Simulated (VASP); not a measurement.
# CdS (F-43m) in VASP: single point with PBE

Aim: the single point of CdS with PBE.

Everything below comes from runs of VASP 6.6.1. Logs are shortened: lines on timing, memory, paths and dates and some standing lists are left out, and cuts for length are marked.

## Step 1: The cell of the first run

The structure is cubic, space group F-43m (No. 216). The conventional cell has a = 5.926 Å, b = 5.926 Å, c = 5.926 Å, α = 90.00°, β = 90.00°, γ = 90.00°. Cd (site symmetry -43m) has 4 S at 2.57 Å within 3.4 Å. S (site symmetry -43m) has 4 Cd at 2.57 Å within 3.4 Å.

## Step 2: Single point, PBE

The input, INCAR:

```
SYSTEM = CdS
PREC     = Accurate       ! precision mode
ENCUT    = 500            ! plane-wave cutoff, eV
EDIFF    = 1E-6           ! SCF threshold, eV
ISMEAR   = 0              ! smearing method
SIGMA    = 0.02           ! smearing width, eV
LREAL    = .FALSE.        ! projectors in reciprocal space
LASPH    = .TRUE.         ! aspherical terms in the spheres
NELM     = 120            ! most SCF steps
ALGO     = Normal         ! electronic algorithm
ISIF     = 2              ! what is computed and relaxed
LWAVE    = .FALSE.        ! write WAVECAR
LCHARG   = .FALSE.        ! write CHGCAR
GGA      = PE             ! functional
NBANDS   = 16             ! bands
GGA_COMPAT= .FALSE.
```

The input, KPOINTS:

```
regular mesh
0
G
  8 8 8
  0 0 0
```

The input, POSCAR:

```
CdS
1.0
    0.0000000000      2.9632110598      2.9632110598
    2.9632110598      0.0000000000      2.9632110598
    2.9632110598      2.9632110598      0.0000000000
Cd S
1 1
Direct
    0.0000000000      0.0000000000      0.0000000000
    0.2500000000      0.2500000000      0.2500000000
```

Potentials or basis: VASP PAW PBE potentials, release 64 (Cd, S).

On the command line:

```
cat potpaw_PBE.64/Cd/POTCAR potpaw_PBE.64/S/POTCAR > POTCAR
mpirun -np 1 vasp_std > vasp.out
```

OUTCAR:

```text
SYSTEM = CdS
   PREC = Accurate
   ENCUT = 500
   EDIFF = 1E-6
   ISMEAR = 0
   LREAL = .FALSE.
   LASPH = .TRUE.
   NELM = 120
   ISIF = 2
   GGA = PE

 ion  position               nearest neighbor table
   1  0.000  0.000  0.000-   2 2.57   2 2.57   2 2.57   2 2.57
   2  0.250  0.250  0.250-   1 2.57   1 2.57   1 2.57   1 2.57

  LATTYP: Found a face centered cubic cell.
 ALAT       =     5.9264221196

  Lattice vectors:

 A1 = (   0.0000000000,   2.9632110598,   2.9632110598)
 A2 = (   2.9632110598,   0.0000000000,   2.9632110598)
 A3 = (   2.9632110598,   2.9632110598,   0.0000000000)

Analysis of symmetry for initial positions (statically):
=====================================================================
 Subroutine PRICEL returns:
 Original cell was already a primitive cell.

 Routine SETGRP: Setting up the symmetry group for a
 face centered cubic supercell.

 Subroutine GETGRP returns: Found 24 space group operations
 (whereof 24 operations were pure point group operations)
 out of a pool of 48 trial point group operations.

The static configuration has the point symmetry T_d .

Analysis of symmetry for dynamics (positions and initial velocities):
=====================================================================
 Subroutine PRICEL returns:
 Original cell was already a primitive cell.

 Routine SETGRP: Setting up the symmetry group for a
 face centered cubic supercell.

 Subroutine GETGRP returns: Found 24 space group operations
 (whereof 24 operations were pure point group operations)
 out of a pool of 48 trial point group operations.

The dynamic configuration has the point symmetry T_d .

 Subroutine INISYM returns: Found 24 space group operations
 (whereof 24 operations are pure point group operations),
 and found     1 'primitive' translations

----------------------------------------------------------------------------------------

                                     Primitive cell

  volume of cell :      52.0377

  direct lattice vectors                    reciprocal lattice vectors
     0.000000000  2.963211060  2.963211060    -0.168735871  0.168735871  0.168735871
     2.963211060  0.000000000  2.963211060     0.168735871 -0.168735871  0.168735871
     2.963211060  2.963211060  0.000000000     0.168735871  0.168735871 -0.168735871

  length of vectors
     4.190613269  4.190613269  4.190613269     0.292259102  0.292259102  0.292259102

  position of ions in fractional coordinates (direct lattice)
     0.000000000  0.000000000  0.000000000
     0.250000000  0.250000000  0.250000000

  ion indices of the primitive-cell ions
   primitive index   ion index
                 1           1
                 2           2

----------------------------------------------------------------------------------------

 KPOINTS: regular mesh

Automatic generation of k-mesh.
 Grid dimensions read from file:
 generate k-points for:    8    8    8

 Generating k-lattice:

  Cartesian coordinates                     Fractional coordinates (reciprocal lattice)
    -0.021091984  0.021091984  0.021091984     0.125000000  0.000000000  0.000000000
     0.021091984 -0.021091984  0.021091984     0.000000000  0.125000000  0.000000000
     0.021091984  0.021091984 -0.021091984     0.000000000  0.000000000  0.125000000

  Length of vectors
     0.036532388  0.036532388  0.036532388

  Shift w.r.t. Gamma in fractional coordinates (k-lattice)
     0.000000000  0.000000000  0.000000000

 Subroutine IBZKPT returns following result:
 ===========================================

 Found     29 irreducible k-points:

 Following reciprocal coordinates:
            Coordinates               Weight
  0.000000  0.000000  0.000000      1.000000
  0.125000  0.000000  0.000000      8.000000
  0.250000  0.000000  0.000000      8.000000
  0.375000  0.000000  0.000000      8.000000
  0.500000  0.000000  0.000000      4.000000
  0.125000  0.125000  0.000000      6.000000
[... 16 lines left out ...]
  0.500000  0.250000  0.125000     48.000000
 -0.375000  0.250000  0.125000     24.000000
 [... further k-points ...]
   k-points           NKPTS =     29   k-points in BZ     NKDIM =     29   number of bands    NBANDS=     16
   number of dos      NEDOS =    301   number of ions     NIONS =      2
   total plane-waves  NPLWV =  32768
   dimension x,y,z NGX =    32 NGY =   32 NGZ =   32
   dimension x,y,z NGXF=    64 NGYF=   64 NGZF=   64
   ions per type =               1   1
   NGX,Y,Z   is equivalent  to a cutoff of  12.69, 12.69, 12.69 a.u.
   NGXF,Y,Z  is equivalent  to a cutoff of  25.39, 25.39, 25.39 a.u.
 SYSTEM =  CdS
   PREC   = accura    normal or accurate (medium, high low for compatibility)
   ISTART =      0    job   : 0-new  1-cont  2-samecut
   ICHARG =      2    charge: 1-file 2-atom 10-const
   ISPIN  =      1    spin polarized calculation?
   LNONCOLLINEAR =      F non collinear calculations
   LSORBIT =      F    spin-orbit coupling
   LASPH  =      T    aspherical Exc in radial PAW
   ENCUT  =  500.0 eV  36.75 Ry    6.06 a.u.   7.64  7.64  7.64*2*pi/ulx,y,z
   NELM   =    120;   NELMIN=  2; NELMDL= -5     # of ELM steps
   EDIFF  = 0.1E-05   stopping-criterion for ELM
   LREAL  =      F    real-space projection
   EDIFFG = 0.1E-04   stopping-criterion for IOM
   NSW    =      0    number of steps for IOM
   IBRION =     -1    ionic relax: 0-MD 1-quasi-New 2-CG
   NFREE  =      0    steps in history (QN), initial steepest desc. (CG)
   ISIF   =      2    stress and relaxation
   ISYM   =      2    0-nonsym 1-usesym 2-fastsym
   POTIM  = 0.5000    time-step for ionic-motion
   TEBEG  =    0.0;   TEEND  =   0.0 temperature during run
   PSTRESS=    0.0 pullay stress
   NELECT =      18.0000    total number of electrons
   NUPDOWN=      -1.0000    fix difference up-down
   EMIN   =  10.00;   EMAX   =-10.00  energy-range for DOS
   EFERMI =   0.00;   METHOD = LEGACY
   ISMEAR =     0;   SIGMA  =   0.02  broadening in eV -4-tet -1-fermi 0-gaus
   EFERMI_NEDOS =   21; number of points for ismear=-14 and -15
   IALGO  =     38    algorithm
   IMIX   =      4    mixing-type and parameters
     AMIX     =   0.40;   BMIX     =  1.00
     AMIX_MAG =   1.60;   BMIX_MAG =  1.00
  volume/ion in A,a.u.               =      26.02       175.58
  Fermi-wavevector in a.u.,A,eV,Ry     =   1.149193  2.171660 17.968469  1.320645
  Thomas-Fermi vector in A             =   2.285864
   LORBIT       =      0    0 simple, 1 ext, 2 COOP (PROOUT), +10 PAW based schemes
   GGA     = PE    functional components
   LHFCALC =     F    Hartree Fock is set to
   AEXX    =    0.0000 exact exchange contribution
   IVDW    =     0    specifies the selected vdW correction
   LEPSILON=     F    determine dielectric tensor
   LRPA    =     F    only Hartree local field effects (RPA)
 non-spin polarized calculation
 Gauss-broadening in eV      SIGMA  =   0.02
  energy-cutoff  :      500.00
  volume of cell :       52.04
 maximum number of plane-waves:      1363
   NGX = 15   NGY = 15   NGZ = 15

 number of electron      18.0000001 magnetization

 Free energy of the ion-electron system (eV)
  ---------------------------------------------------
  ext. energy  EPLUGINS =         0.00000000
  ---------------------------------------------------
  free energy    TOTEN  =        -6.14710258 eV

  energy without entropy =       -6.14710258  energy(sigma->0) =       -6.14710258

 E-fermi :   1.0617     XC(G=0):  -8.9283

 val. band max:        0.9182277494   @ k =   0.0000   0.0000   0.0000
 cond. band min:       1.9619281071   @ k =   0.0000   0.0000   0.0000
 fundamental gap:      1.0437003577
 Fermi energy:         1.0617097225

 k-point     1 :       0.0000    0.0000    0.0000
  band No.  band energies     occupation
      1     -11.1707      2.00000
      2      -6.6503      2.00000
      3      -6.6503      2.00000
      4      -6.6503      2.00000
      5      -6.2329      2.00000
      6      -6.2329      2.00000
[... 8 lines left out ...]
     15      12.3240      0.00000
     16      12.3240      0.00000

 k-point     2 :       0.1250    0.0000    0.0000
  band No.  band energies     occupation
      1     -11.1149      2.00000
      2      -6.6305      2.00000
      3      -6.6305      2.00000
      4      -6.5986      2.00000
      5      -6.2337      2.00000
      6      -6.2337      2.00000
[... 8 lines left out ...]
     15      11.7455      0.00000
     16      12.7145      0.00000

 k-point     3 :       0.2500    0.0000    0.0000
  band No.  band energies     occupation
      1     -10.9795      2.00000
      2      -6.5876      2.00000
      3      -6.5876      2.00000
      4      -6.4192      2.00000
      5      -6.2289      2.00000
      6      -6.2289      2.00000
[... 8 lines left out ...]
     15      11.5129      0.00000
     16      12.1312      0.00000

 k-point     4 :       0.3750    0.0000    0.0000
  band No.  band energies     occupation
      1     -10.8443      2.00000
      2      -6.5546      2.00000
      3      -6.5546      2.00000
      4      -6.2116      2.00000
      5      -6.2116      2.00000
      6      -6.1059      2.00000
[... 8 lines left out ...]
     15      12.3312      0.00000
     16      12.3312      0.00000
[... 324 lines left out ...]
 k-point    22 :       0.3750    0.2500    0.1250
  band No.  band energies     occupation
      1     -10.8802      2.00000
      2      -6.5407      2.00000
      3      -6.5184      2.00000
      4      -6.3627      2.00000
      5      -6.2228      2.00000
      6      -6.1765      2.00000
[... 8 lines left out ...]
     15      12.8235      0.00000
     16      14.6153      0.00000

 k-point    23 :       0.5000    0.2500    0.1250
  band No.  band energies     occupation
      1     -10.7739      2.00000
      2      -6.5095      2.00000
      3      -6.4872      2.00000
      4      -6.2858      2.00000
      5      -6.2031      2.00000
      6      -5.9617      2.00000
[... 8 lines left out ...]
     15      13.5304      0.00000
     16      13.8906      0.00000

 k-point    24 :      -0.3750    0.2500    0.1250
  band No.  band energies     occupation
      1     -10.7305      2.00000
      2      -6.5050      2.00000
      3      -6.4727      2.00000
      4      -6.2534      2.00000
      5      -6.2091      2.00000
      6      -5.7930      2.00000
[... 8 lines left out ...]
     15      13.0887      0.00000
     16      13.9316      0.00000

 [... further k-points ...]

------------------------ aborting loop because EDIFF is reached ----------------------------------------

  FORCE on cell =-STRESS in cart. coord.  units (eV):
  Direction    XX          YY          ZZ          XY          YZ          ZX
  --------------------------------------------------------------------------------------
  -------------------------------------------------------------------------------------
  Total        0.0941841      0.0941841      0.0941841      0.0000000      0.0000000     -0.0000000
  in kB        2.8998157      2.8998157      2.8998157      0.0000000      0.0000000     -0.0000000
  external PRESSURE =       2.8998157 kB  Pullay stress =       0.0000000 kB

 VOLUME and BASIS-vectors are now :
 -----------------------------------------------------------------------------
  energy-cutoff  :      500.00
  volume of cell :       52.04
      direct lattice vectors                 reciprocal lattice vectors
     0.000000000  2.963211060  2.963211060    -0.168735871  0.168735871  0.168735871
     2.963211060  0.000000000  2.963211060     0.168735871 -0.168735871  0.168735871
     2.963211060  2.963211060  0.000000000     0.168735871  0.168735871 -0.168735871

 POSITION                                       TOTAL-FORCE (eV/Angst)
 -----------------------------------------------------------------------------------
      0.00000      0.00000      0.00000         0.000000      0.000000     -0.000000
      1.48161      1.48161      1.48161        -0.000000     -0.000000      0.000000
 -----------------------------------------------------------------------------------
    total drift:                               -0.000000     -0.000000      0.000000

  FREE ENERGIE OF THE ION-ELECTRON SYSTEM (eV)
  ---------------------------------------------------
  free  energy   TOTEN  =        -6.1471025833 eV

  energy  without entropy=       -6.1471025833  energy(sigma->0) =       -6.14710258
```

Wall time 12 s (1 thread of Intel Xeon (Emerald Rapids), shared host); peak memory 0.18 GiB.

What came out:

```yaml
Free_energy: -6.1471 eV
Pressure: 0.3 GPa
Band_gap_on_the_k_mesh: 1.04 eV
```

As with any semilocal functional, this PBE gap is likely too small.
